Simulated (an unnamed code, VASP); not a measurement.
## TeAs2 in VASP and in the unnamed code

```
Te As
1.0
    -3.55645    3.55645    2.94052
     3.55645   -3.55645    2.94052
     3.55645    3.55645   -2.94052
Te As
2 4
Direct
  0.75000 0.25000 0.50000
  0.00000 0.00000 0.00000
  0.37500 0.62500 0.25000
  0.37500 0.12500 0.75000
  0.37500 0.62500 0.75000
  0.87500 0.62500 0.25000
```

Alike in both runs: task single point; functional PBE; k mesh 6 × 6 × 6; occupations gaussian, width 0.1 eV; no spin polarisation.

```csv
,VASP,unnamed code
version,VASP 6.6.1,unnamed code
potentials or method,"VASP PAW PBE potentials, release 64 (Te, As)","scalar-relativistic, plane waves, PAW"
plane-wave cutoff (eV),520,420
valence electrons in the cell,32,92
```

```csv
,VASP,unnamed code,unnamed code less VASP
gap on the k mesh at the Fermi level (eV),none,none,-
pressure (GPa),-0.8,-0.9,-0.03
"traceless stress, the component that is largest in VASP (GPa)",-0.56,-0.58,-0.019
```

A gap of «none» marks a metal or a gap that the smearing closes. With one functional, cell and mesh, what is left measures potentials, basis and numerics. VASP's potentials hold 32 valence electrons a cell and the unnamed code's 92, so a difference there can come from the potentials and not from the codes.

Spin-orbit coupling is off throughout.

Cost of the runs:

|  | VASP | unnamed code |
| --- | --- | --- |
| wall time | not given | 4.3 s |
| run on | 1 core | 1 thread |
| processor | Intel Xeon 6975P-C (Granite Rapids) | AMD EPYC 9R45 (Zen 5) |
| launch command | `mpirun -np 1 vasp_std > vasp.out` | `dft run input.yaml --threads 1 --pin off --max-ram 2560MiB --backend cpu --events-out ev --progress --plain --runs-dir out` |

Each run was timed once on a shared host, so it is rough. A run may also have computed things that aren't shown. The unnamed code was a development build. These times show the scale of the cost.
